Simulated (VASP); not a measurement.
Here is a VASP 6.6.1 calculation.

Contents of INCAR:

```
SYSTEM = MoS3
PREC     = Accurate       ! precision mode
ENCUT    = 520            ! plane-wave cutoff, eV
EDIFF    = 1E-6           ! SCF threshold, eV
ISMEAR   = 0              ! smearing method
SIGMA    = 0.1            ! smearing width, eV
LREAL    = .FALSE.        ! projectors in reciprocal space
LASPH    = .TRUE.         ! aspherical terms in the spheres
NELM     = 150            ! most SCF steps
ALGO     = Normal         ! electronic algorithm
ISIF     = 2              ! what is computed and relaxed
LWAVE    = .FALSE.        ! write WAVECAR
LCHARG   = .FALSE.        ! write CHGCAR
LMAXMIX  = 4              ! l up to which the mixer works
LDAU     = .TRUE.         ! DFT+U
LDAUTYPE = 2            
LDAUL    = 2 -1           ! shell
LDAUU    = 4.38 0         ! U, eV
LDAUJ    = 0 0          
LDAUPRINT= 1            
GGA      = PE             ! functional
NBANDS   = 24             ! bands
```

KPOINTS

```
Automatic mesh
0
G
  4 4 4
  0 0 0
```

The input POSCAR:

```
MoS3
1.0
    4.6876554080      0.0000000000      0.0000000000
    0.0000000000      4.6876554080      0.0000000000
    0.0000000000      0.0000000000      4.6876554080
Mo S
1 3
Direct
    0.0000000000      0.0000000000      0.0000000000
    0.0000000000      0.0000000000      0.5000000000
    0.0000000000      0.5000000000      0.0000000000
    0.5000000000      0.0000000000      0.0000000000
```

Potentials or basis: VASP PAW PBE potentials, release 64 (Mo_sv, S).

The run is started by

```sh
$ cat potpaw_PBE.64/Mo_sv/POTCAR potpaw_PBE.64/S/POTCAR > POTCAR
$ mpirun -np 1 vasp_std > vasp.out
```

Problem. Predict the band gap on the k mesh.

Solution. Zero (band 16 reaches 3.38 eV, above the bottom of band 17 at 2.29 eV).

Problem. What does it give for the pressure?

Solution. 0.8 GPa.

Eigenvalues of the final occupation matrices:
| site | spin | trace | eigenvalues |
| --- | --- | --- | --- |
| site 1 d | 1 | 1.85 | 0.36 0.36 0.36 0.38 0.38 |
| site 1 d | 2 | 1.85 | 0.36 0.36 0.36 0.38 0.38 |

Caveat: U without spin polarisation on a metal has little footing.

Time and hardware: the PBE+U single point behind this (4 atoms in its input) took 18 s of wall time on one MPI rank of Intel Xeon Platinum 8259CL (Skylake/Cascade Lake). The host was shared with other jobs, which can slow a run.
